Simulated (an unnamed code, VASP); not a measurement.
**GaSe: VASP beside the unnamed code**

Contents of POSCAR:

```
GaSe
1.0
    3.7725747100      0.0000000000      0.0000000000
   -1.8862873600      3.2671455400      0.0000000000
    0.0000000000      0.0000000000     16.5256095800
Ga Se
4 4
Direct
    0.3333333300      0.6666666700      0.1761417700
    0.6666666700      0.3333333300      0.6761417700
    0.6666666700      0.3333333300      0.8238582300
    0.3333333300      0.6666666700      0.3238582300
    0.3333333300      0.6666666700      0.6061295400
    0.6666666700      0.3333333300      0.1061295400
    0.6666666700      0.3333333300      0.3938704600
    0.3333333300      0.6666666700      0.8938704600
```

Contents of INCAR.step1:

```
ALGO = Normal ; EDIFF = 1E-5
ENCUT = 550 ; GGA = PE
GGA_COMPAT = False ; ISMEAR = 0
LASPH = True ; LCHARG = False
LREAL = False ; LWAVE = True
NBANDS = 48 ; NELM = 120
PREC = Accurate ; SIGMA = 0.1
```

The input INCAR.step2:

```
ALGO = Normal ; EDIFF = 1E-6
ENCUT = 550 ; GGA_COMPAT = False
ISIF = 2 ; ISMEAR = 0
ISTART = 1 ; LASPH = True
LCHARG = True ; LELF = True
LMIXTAU = True ; LREAL = False
LVHAR = True ; LWAVE = False
METAGGA = R2SCAN ; NBANDS = 48
NELM = 120 ; PREC = Accurate
SIGMA = 0.1
```

KPOINTS

```
k-points
0
Gamma
  6 6 1
```

Input for the unnamed code:

```yaml
crystal:
  lattice:
    - [3.77257471, 0.0, 0.0]
    - [-1.88628736, 3.26714554, 0.0]
    - [0.0, 0.0, 16.52560958]
  atoms:
    - { symbol: Ga, position: [0.33333333, 0.66666667, 0.17614177] }
    - { symbol: Ga, position: [0.66666667, 0.33333333, 0.67614177] }
    - { symbol: Ga, position: [0.66666667, 0.33333333, 0.82385823] }
    - { symbol: Ga, position: [0.33333333, 0.66666667, 0.32385823] }
    - { symbol: Se, position: [0.33333333, 0.66666667, 0.60612954] }
    - { symbol: Se, position: [0.66666667, 0.33333333, 0.10612954] }
    - { symbol: Se, position: [0.66666667, 0.33333333, 0.39387046] }
    - { symbol: Se, position: [0.33333333, 0.66666667, 0.89387046] }
basis:
  ecutwfc: 500
kpoints:
  mp_grid: { grid: [6, 6, 1] }
hamiltonian:
  xc: r2scan
  pseudopotentials: { kind: paw, paw: { folder: soft_1 } }
scf:
  occupations: { method: gaussian, width: 0.1 }
output:
  forces: true
  stress: true
  eigenvalues: true
```

Alike in both runs: task single point; functional r2SCAN; k mesh 6 × 6 × 1; occupations gaussian, width 0.1 eV; no spin polarisation.

```csv
,VASP,unnamed code
version,VASP 6.6.1,unnamed code
potentials or method,"VASP PAW PBE potentials, release 64 (Ga_d, Se)","scalar-relativistic, plane waves, PAW"
plane-wave cutoff (eV),550,500
valence electrons in the cell,76,116
```

|  | VASP | unnamed code | unnamed code less VASP |
| --- | --- | --- | --- |
| gap on the k mesh at the Fermi level (eV) | 1.51 | 1.54 | +0.030 |
| least direct gap on the mesh (eV) | 1.51 | 1.54 | +0.030 |
| pressure (GPa) | 0.0 | 0.0 | -0.06 |
| rms of the force components (eV/Å) | 0.016 | 0.025 | +0.0096 |

VASP's potentials were made for PBE, not for r2SCAN. Atom by atom the forces differ by 0.010 eV/Å (rms over components). VASP's potentials hold 76 valence electrons a cell and the unnamed code's 116, so a difference there can come from the potentials and not from the codes.

Run times:

- unnamed code: 2.4 s of wall time on 4 threads of an Intel Xeon 6975P-C (Granite Rapids), started by `dft run input.yaml --threads 4 --pin off --max-ram 12288MiB --backend cpu --events-out ev --progress --plain --runs-dir out`.

Each run was timed once on a shared host, so it is rough. A run may also have computed things that aren't shown. The unnamed code was a development build.
